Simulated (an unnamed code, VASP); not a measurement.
# One calculation of SiGe, two programs

```
Si Ge
1.0
     3.92065    0.00000    0.00000
    -1.96033    3.39538    0.00000
     0.00000    0.00000   18.67602
Si Ge
2 2
Direct
  0.33333 0.66667 0.27244
  0.33333 0.16667 0.51810
  0.66667 0.33333 0.24095
  0.66667 0.83333 0.48661
```

Alike in both runs: task single point; functional PBE; dispersion D3(BJ); k mesh 9 × 9 × 1; occupations gaussian, width 0.1 eV; no spin polarisation.

|  | VASP | unnamed code |
| --- | --- | --- |
| version | VASP 6.6.1 | unnamed code |
| potentials or method | VASP PAW PBE potentials, release 64 (Si, Ge_d) | scalar-relativistic, plane waves, PAW |
| plane-wave cutoff (eV) | 410 | 420 |
| valence electrons in the cell | 36 | 36 |

```tsv
	VASP	unnamed code	unnamed code less VASP
gap on the k mesh at the Fermi level (eV)	0.16	0.16	0.000
least direct gap on the mesh (eV)	0.16	0.16	0.000
rms of the force components (eV/Å)	0.069	0.072	+0.0027
```

Cost of the runs:

|  | VASP | unnamed code |
| --- | --- | --- |
| wall time | not given | 16 s |
| run on | 1 core | 1 thread |
| processor | Intel Xeon 8259CL | Arm Neoverse V1 |
| launch command | `mpirun -np 1 vasp_std > vasp.out` | `dft run input.yaml --threads 1 --pin off --max-ram 3072MiB --backend cpu --events-out ev --progress --plain --runs-dir out` |

Each run was timed once on a shared host, so it is rough. A run may also have computed things that aren't shown. The unnamed code was a development build.
